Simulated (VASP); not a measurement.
Crystal: Al5Co3Ni2.

```
CELL_PARAMETERS angstrom
2.84383 0.04722 0.01563
0.04722 2.90387 -0.03618
0.08010 -0.18542 14.90639
ATOMIC_POSITIONS crystal
Al 0.50190 0.51470 0.00421
Al 0.53642 0.48323 0.20988
Al 0.47794 0.51329 0.40417
Al 0.45215 0.48238 0.60023
Al 0.51661 0.46974 0.79406
Co 0.00814 0.01998 0.30157
Co 0.00528 0.98531 0.69687
Co 0.99085 0.00385 0.49462
Ni 0.99853 0.00703 0.89709
Ni 0.01217 0.02049 0.09729
```

- Program: VASP 6.6.1
- Task: relaxation of cell and atoms
- Functional: PBE
- Potentials or basis: VASP PAW PBE potentials, release 64 (Al, Co, Ni)
- Cutoff: 600 eV
- k mesh: 8 × 8 × 2
- Occupations: gaussian, width 0.2 eV
- Spin: no spin polarisation

At the start: pressure -4.7 GPa; volume 12.30 Å³/atom.

Question: Where does the relaxation end?

Answer: Over 16 steps the energy falls by 49.9 meV/atom and the volume is 11.83 Å³/atom (-3.9 %); space group P1 (No. 1, to 0.1 Å) before, P4/mmm (No. 123, to 0.1 Å).

Step by step:
| step | energy change (eV) | largest force (eV/Å) | pressure (GPa) | volume (Å³) |
| --- | --- | --- | --- | --- |
| 1 | 0.0000 | 1.0941 | -4.70 | 123.04 |
| 2 | -0.3588 | 0.7591 | 2.70 | 116.69 |
| 3 | -0.3627 | 0.7086 | 3.79 | 115.93 |
| 4 | -0.4606 | 0.2380 | -0.58 | 118.64 |
| 5 | -0.4606 | 0.2428 | -0.45 | 118.56 |
| 6 | -0.4807 | 0.1922 | -0.10 | 118.27 |
| 7 | -0.4852 | 0.1779 | 0.17 | 118.07 |
| 8 | -0.4912 | 0.0992 | -0.11 | 118.24 |
| 9 | -0.4934 | 0.0792 | -0.41 | 118.45 |
| 10 | -0.4951 | 0.0603 | 0.49 | 117.82 |
| 11 | -0.4952 | 0.0608 | 0.36 | 117.91 |
| 12 | -0.4974 | 0.0514 | 0.10 | 118.08 |
| 13 | -0.4978 | 0.0575 | -0.10 | 118.21 |
| 14 | -0.4990 | 0.0365 | 0.04 | 118.12 |
| 15 | -0.4991 | 0.0297 | 0.11 | 118.07 |
| 16 | -0.4994 | 0.0110 | -0.21 | 118.29 |

Final structure:
```cif
data_structure
_symmetry_space_group_name_H-M 'P 1'
_symmetry_Int_Tables_number 1
_cell_length_a 2.8470
_cell_length_b 2.8480
_cell_length_c 14.5891
_cell_angle_alpha 89.994
_cell_angle_beta 90.000
_cell_angle_gamma 90.009
_cell_volume 118.29
loop_
_atom_site_label
_atom_site_type_symbol
_atom_site_fract_x
_atom_site_fract_y
_atom_site_fract_z
_atom_site_occupancy
Al1 Al 0.50021 0.49978 0.99994 1
Al2 Al 0.50000 0.50044 0.20407 1
Al3 Al 0.50011 0.50016 0.40146 1
Al4 Al 0.50008 0.49972 0.59865 1
Al5 Al 0.49944 0.50010 0.79595 1
Co1 Co 0.00007 0.00014 0.30311 1
Co2 Co 0.99995 0.99983 0.69688 1
Co3 Co 0.00013 0.99981 0.49997 1
Ni1 Ni 0.99964 0.99963 0.89709 1
Ni2 Ni 0.00037 0.00040 0.10289 1
```

Caveat: the run has no spin polarisation.

Run time: the PBE cell relaxation behind this (10 atoms in its input) needed 80 min of wall time on one MPI rank of Intel Xeon Platinum 8259CL (Skylake/Cascade Lake). Launch command: `mpirun -np 1 vasp_std > vasp.out`. The host was shared with other jobs, which can slow a run.
